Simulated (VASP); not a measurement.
# Ni (P6/mmm) in VASP: a series of runs

Ni is run at these levels: PBEsol; tasks: single point.

Everything below comes from runs of VASP 6.6.1. Logs are shortened: lines on timing, memory, paths and dates and some standing lists are left out, and cuts for length are marked.

### Step 1. The cell of the first run

Symmetry: P6/mmm, No. 191, hexagonal system. The conventional cell has a = 3.931 Å, b = 3.931 Å, c = 2.364 Å, α = 90.00°, β = 90.00°, γ = 120.00°. Within 3.1 Å of Ni (site symmetry 6/mmm) lie 14 Ni at 2.36 to 2.56 Å. Within 3.0 Å of Ni (site symmetry -6m2) lie 11 Ni at 2.27 to 2.56 Å.

### Step 2. Single point, PBEsol

File INCAR:

```
PREC = Accurate
ENCUT = 520
EDIFF = 1E-6
ISMEAR = -1
SIGMA = 0.1
LREAL = False
LASPH = True
NELM = 80
ALGO = Normal
ISIF = 2
LWAVE = False
LCHARG = False
GGA = PS
NBANDS = 22
```

File KPOINTS:

```
Automatic mesh
0
Gamma
  9 9 13
```

File POSCAR:

```
Ni
1.0
    3.9307638014      0.0000000000      0.0000000000
   -1.9653819007      3.4041413083      0.0000000000
    0.0000000000      0.0000000000      2.3640463770
Ni
3
Direct
    1.0000000000      1.0000000000      0.0000000000
    0.3333333333      0.6666666667      0.5000000000
    0.6666666667      0.3333333333      0.5000000000
```

Potentials or basis: VASP PAW PBE potentials, release 64 (Ni).

Launch:

```console
$ cat potpaw_PBE.64/Ni/POTCAR > POTCAR
$ mpirun -np 1 vasp_std > vasp.out
```

OUTCAR:

```text
PREC = Accurate
   ENCUT = 520
   EDIFF = 1E-6
   ISMEAR = -1
   LREAL = False
   LASPH = True
   NELM = 80
   ISIF = 2
   GGA = PS

 ion  position               nearest neighbor table
   1  0.000  0.000  0.000-   2 2.56   3 2.56   2 2.56   3 2.56   3 2.56   3 2.56   2 2.56   2 2.56
                             3 2.56   3 2.56   2 2.56   2 2.56
   2  0.333  0.667  0.500-   3 2.27   3 2.27   3 2.27   1 2.56   1 2.56   1 2.56   1 2.56   1 2.56
                             1 2.56
   3  0.667  0.333  0.500-   2 2.27   2 2.27   2 2.27   1 2.56   1 2.56   1 2.56   1 2.56   1 2.56
                             1 2.56

  LATTYP: Found a hexagonal cell.
 ALAT       =     3.9307638014
 C/A-ratio  =     0.6014216311

  Lattice vectors:

 A1 = (   3.9307638014,   0.0000000000,   0.0000000000)
 A2 = (  -1.9653819007,   3.4041413083,   0.0000000000)
 A3 = (   0.0000000000,   0.0000000000,   2.3640463770)

Analysis of symmetry for initial positions (statically):
=====================================================================
 Subroutine PRICEL returns:
 Original cell was already a primitive cell.

 Routine SETGRP: Setting up the symmetry group for a
 hexagonal supercell.

 Subroutine GETGRP returns: Found 24 space group operations
 (whereof 24 operations were pure point group operations)
 out of a pool of 24 trial point group operations.

The static configuration has the point symmetry D_6h.

Analysis of symmetry for dynamics (positions and initial velocities):
=====================================================================
 Subroutine PRICEL returns:
 Original cell was already a primitive cell.

 Routine SETGRP: Setting up the symmetry group for a
 hexagonal supercell.

 Subroutine GETGRP returns: Found 24 space group operations
 (whereof 24 operations were pure point group operations)
 out of a pool of 24 trial point group operations.

The dynamic configuration has the point symmetry D_6h.

 Subroutine INISYM returns: Found 24 space group operations
 (whereof 24 operations are pure point group operations),
 and found     1 'primitive' translations

----------------------------------------------------------------------------------------

                                     Primitive cell

  volume of cell :      31.6330

  direct lattice vectors                    reciprocal lattice vectors
     3.930763801  0.000000000  0.000000000     0.254403483  0.146879919  0.000000000
    -1.965381901  3.404141308  0.000000000     0.000000000  0.293759838  0.000000000
     0.000000000  0.000000000  2.364046377     0.000000000  0.000000000  0.423003546

  length of vectors
     3.930763801  3.930763801  2.364046377     0.293759838  0.293759838  0.423003546

  position of ions in fractional coordinates (direct lattice)
     0.000000000  0.000000000  0.000000000
     0.333333333  0.666666667  0.500000000
     0.666666667  0.333333333  0.500000000

  ion indices of the primitive-cell ions
   primitive index   ion index
                 1           1
                 2           2
                 3           3

----------------------------------------------------------------------------------------

 KPOINTS: Automatic mesh

Automatic generation of k-mesh.
 Grid dimensions read from file:
 generate k-points for:    9    9   13

 Generating k-lattice:

  Cartesian coordinates                     Fractional coordinates (reciprocal lattice)
     0.028267054  0.016319991  0.000000000     0.111111111  0.000000000  0.000000000
     0.000000000  0.032639982  0.000000000     0.000000000  0.111111111  0.000000000
     0.000000000  0.000000000  0.032538734     0.000000000  0.000000000  0.076923077

  Length of vectors
     0.032639982  0.032639982  0.032538734

  Shift w.r.t. Gamma in fractional coordinates (k-lattice)
     0.000000000  0.000000000  0.000000000

 Subroutine IBZKPT returns following result:
 ===========================================

 Found     84 irreducible k-points:

 Following reciprocal coordinates:
            Coordinates               Weight
  0.000000  0.000000  0.000000      1.000000
  0.111111  0.000000  0.000000      6.000000
  0.222222  0.000000  0.000000      6.000000
  0.333333  0.000000  0.000000      6.000000
  0.444444  0.000000  0.000000      6.000000
  0.111111  0.111111  0.000000      6.000000
[... 16 lines left out ...]
  0.333333  0.222222  0.076923     24.000000
  0.333333  0.333333  0.076923      4.000000
 [... further k-points ...]
   k-points           NKPTS =     84   k-points in BZ     NKDIM =     84   number of bands    NBANDS=     22
   number of dos      NEDOS =    301   number of ions     NIONS =      3
   total plane-waves  NPLWV =  16200
   dimension x,y,z NGX =    30 NGY =   30 NGZ =   18
   dimension x,y,z NGXF=    60 NGYF=   60 NGZF=   36
   ions per type =               3
   NGX,Y,Z   is equivalent  to a cutoff of  12.69, 12.69, 12.66 a.u.
   NGXF,Y,Z  is equivalent  to a cutoff of  25.38, 25.38, 25.32 a.u.
 SYSTEM =  unknown system
   PREC   = accura    normal or accurate (medium, high low for compatibility)
   ISTART =      0    job   : 0-new  1-cont  2-samecut
   ICHARG =      2    charge: 1-file 2-atom 10-const
   ISPIN  =      1    spin polarized calculation?
   LNONCOLLINEAR =      F non collinear calculations
   LSORBIT =      F    spin-orbit coupling
   LASPH  =      T    aspherical Exc in radial PAW
   ENCUT  =  520.0 eV  38.22 Ry    6.18 a.u.   7.31  7.31  4.40*2*pi/ulx,y,z
   NELM   =     80;   NELMIN=  2; NELMDL= -5     # of ELM steps
   EDIFF  = 0.1E-05   stopping-criterion for ELM
   LREAL  =      F    real-space projection
   EDIFFG = 0.1E-04   stopping-criterion for IOM
   NSW    =      0    number of steps for IOM
   IBRION =     -1    ionic relax: 0-MD 1-quasi-New 2-CG
   NFREE  =      0    steps in history (QN), initial steepest desc. (CG)
   ISIF   =      2    stress and relaxation
   ISYM   =      2    0-nonsym 1-usesym 2-fastsym
   POTIM  = 0.5000    time-step for ionic-motion
   TEBEG  =    0.0;   TEEND  =   0.0 temperature during run
   PSTRESS=    0.0 pullay stress
   NELECT =      30.0000    total number of electrons
   NUPDOWN=      -1.0000    fix difference up-down
   EMIN   =  10.00;   EMAX   =-10.00  energy-range for DOS
   EFERMI =   0.00;   METHOD = LEGACY
   ISMEAR =    -1;   SIGMA  =   0.10  broadening in eV -4-tet -1-fermi 0-gaus
   EFERMI_NEDOS =   21; number of points for ismear=-14 and -15
   IALGO  =     38    algorithm
   IMIX   =      4    mixing-type and parameters
     AMIX     =   0.40;   BMIX     =  1.00
     AMIX_MAG =   1.60;   BMIX_MAG =  1.00
  volume/ion in A,a.u.               =      10.54        71.16
  Fermi-wavevector in a.u.,A,eV,Ry     =   1.608428  3.039489 35.198844  2.587042
  Thomas-Fermi vector in A             =   2.704299
   LORBIT       =      0    0 simple, 1 ext, 2 COOP (PROOUT), +10 PAW based schemes
   GGA     = PS    functional components
   LHFCALC =     F    Hartree Fock is set to
   AEXX    =    0.0000 exact exchange contribution
   IVDW    =     0    specifies the selected vdW correction
   LEPSILON=     F    determine dielectric tensor
   LRPA    =     F    only Hartree local field effects (RPA)
 non-spin polarized calculation
  energy-cutoff  :      520.00
  volume of cell :       31.63
 maximum number of plane-waves:       879
 NGX is ok and might be reduce to    30
   NGX = 15   NGY = 15   NGZ =  9

 number of electron      30.0000003 magnetization

 Free energy of the ion-electron system (eV)
  ---------------------------------------------------
  ext. energy  EPLUGINS =         0.00000000
  ---------------------------------------------------
  free energy    TOTEN  =       -18.04337430 eV

  energy without entropy =      -17.78982627  energy(sigma->0) =      -17.91660028

 E-fermi :   9.4957     XC(G=0): -13.6118

 val. band max:        9.4953762452   @ k =   0.3333   0.3333   0.3846
 cond. band min:       9.4981576433   @ k =   0.3333   0.2222   0.3846
 fundamental gap:      0.0027813981
 Fermi energy:         9.4956850566

 k-point     1 :       0.0000    0.0000    0.0000
  band No.  band energies     occupation
      1       0.3651      2.00000
      2       5.4367      2.00000
      3       6.6196      2.00000
      4       6.6196      2.00000
      5       6.6374      2.00000
      6       6.6374      2.00000
[... 14 lines left out ...]
     21      18.3297      0.00000
     22      18.4465      0.00000

 k-point     2 :       0.1111    0.0000    0.0000
  band No.  band energies     occupation
      1       0.5378      2.00000
      2       5.4421      2.00000
      3       6.2102      2.00000
      4       6.4338      2.00000
      5       6.5583      2.00000
      6       6.9509      2.00000
[... 14 lines left out ...]
     21      19.1158      0.00000
     22      19.7954      0.00000

 k-point     3 :       0.2222    0.0000    0.0000
  band No.  band energies     occupation
      1       1.0458      2.00000
      2       5.3344      2.00000
      3       5.7974      2.00000
      4       6.2448      2.00000
      5       6.3843      2.00000
      6       6.9666      2.00000
[... 14 lines left out ...]
     21      20.6217      0.00000
     22      22.6277      0.00000

 k-point     4 :       0.3333    0.0000    0.0000
  band No.  band energies     occupation
      1       1.8554      2.00000
      2       4.9521      2.00000
      3       5.2387      2.00000
      4       6.2032      2.00000
      5       6.4458      2.00000
      6       6.8418      2.00000
[... 14 lines left out ...]
     21      22.6408      0.00000
     22      25.7222      0.00000

 k-point     5 :       0.4444    0.0000    0.0000
  band No.  band energies     occupation
      1       2.8969      2.00000
      2       4.0394      2.00000
      3       4.9117      2.00000
      4       6.4011      2.00000
      5       6.5454      2.00000
      6       6.6382      2.00000
[... 14 lines left out ...]
     21      25.0706      0.00000
     22      26.7903      0.00000

 k-point     6 :       0.1111    0.1111    0.0000
  band No.  band energies     occupation
      1       0.8781      2.00000
      2       5.3929      2.00000
      3       5.9180      2.00000
      4       6.1275      2.00000
      5       6.6781      2.00000
      6       6.9427      2.00000
[... 14 lines left out ...]
     21      21.2592      0.00000
     22      21.3204      0.00000

 k-point     7 :       0.2222    0.1111    0.0000
  band No.  band energies     occupation
      1       1.5360      2.00000
      2       5.1187      2.00000
      3       5.4602      2.00000
      4       6.1267      2.00000
      5       6.5915      2.00000
      6       6.9540      2.00000
[... 324 lines left out ...]
      6       6.8501      2.00000
[... 14 lines left out ...]
     21      25.5303      0.00000
     22      26.9405      0.00000

 k-point    21 :       0.4444    0.1111    0.0769
  band No.  band energies     occupation
      1       3.6207      2.00000
      2       3.7253      2.00000
      3       4.9307      2.00000
      4       6.5668      2.00000
      5       6.5907      2.00000
      6       6.6648      2.00000
[... 14 lines left out ...]
     21      24.2986      0.00000
     22      27.8574      0.00000

 k-point    22 :       0.2222    0.2222    0.0769
  band No.  band energies     occupation
      1       2.4565      2.00000
      2       4.8543      2.00000
      3       5.1262      2.00000
      4       6.3088      2.00000
      5       6.7053      2.00000
      6       6.9982      2.00000
[... 14 lines left out ...]
     21      26.3235      0.00000
     22      26.5053      0.00000

 k-point    23 :       0.3333    0.2222    0.0769
  band No.  band energies     occupation
      1       3.3883      2.00000
      2       4.3030      2.00000
      3       4.7725      2.00000
      4       6.5275      2.00000
      5       6.6676      2.00000
      6       6.8587      2.00000
[... 14 lines left out ...]
     21      24.0577      0.00000
     22      28.3357      0.00000

 k-point    24 :       0.3333    0.3333    0.0769
  band No.  band energies     occupation
      1       4.0053      2.00000
      2       4.2783      2.00000
      3       4.2783      2.00000
      4       6.6478      2.00000
      5       6.6478      2.00000
      6       6.8827      2.00000
[... 14 lines left out ...]
     21      21.3847      0.00000
     22      29.7983      0.00000

 [... further k-points ...]
[... 5 lines left out ...]
  --------------------------------------------------------------------------------------
  -------------------------------------------------------------------------------------
  Total        0.0196442      0.0196442     -0.0122573      0.0000000      0.0000000      0.0000000
  in kB        0.9949573      0.9949573     -0.6208201      0.0000000      0.0000000      0.0000000
  external PRESSURE =       0.4563648 kB  Pullay stress =       0.0000000 kB

 VOLUME and BASIS-vectors are now :
 -----------------------------------------------------------------------------
  energy-cutoff  :      520.00
  volume of cell :       31.63
      direct lattice vectors                 reciprocal lattice vectors
     3.930763801  0.000000000  0.000000000     0.254403483  0.146879919  0.000000000
    -1.965381901  3.404141308  0.000000000     0.000000000  0.293759838  0.000000000
     0.000000000  0.000000000  2.364046377     0.000000000  0.000000000  0.423003546

 POSITION                                       TOTAL-FORCE (eV/Angst)
 -----------------------------------------------------------------------------------
      0.00000      0.00000      0.00000        -0.000000      0.000000      0.000000
     -0.00000      2.26943      1.18202         0.000000     -0.000000     -0.000000
      1.96538      1.13471      1.18202        -0.000000      0.000000      0.000000
 -----------------------------------------------------------------------------------
    total drift:                               -0.000000      0.000000      0.000000

  FREE ENERGIE OF THE ION-ELECTRON SYSTEM (eV)
  ---------------------------------------------------
  free  energy   TOTEN  =       -18.0433743040 eV

  energy  without entropy=      -17.7898262652  energy(sigma->0) =      -17.91660028
```

Run time: 48 s. Hardware: 1 thread of Intel Xeon Platinum 8259CL at 2.50GHz (Skylake/Cascade Lake), shared host; peak memory 0.17 GiB.

Results:

```yaml
Free_energy: -18.0434 eV
Pressure: 0.0 GPa
Band_gap_on_the_k_mesh: zero (band 15 reaches 9.89 eV, above the bottom of band 16 at 9.31 eV)
```

Levels at points of the mesh, in eV from the Fermi level:
```
           k point  band 12  band 13  band 14  band 15  band 16  band 17  band 18  band 19
(0.00, 0.00, 0.00)    -1.09    -1.03    -1.03     0.09     0.09     6.44     6.44     6.46
```

Caveat: the PAW data sets were made with another functional, which shifts forces and pressure a little; the run has no spin polarisation. Spin polarisation is off, so any magnetic state and its effect on volume and gap are missing.

(Part 1 of 3 ends here.)
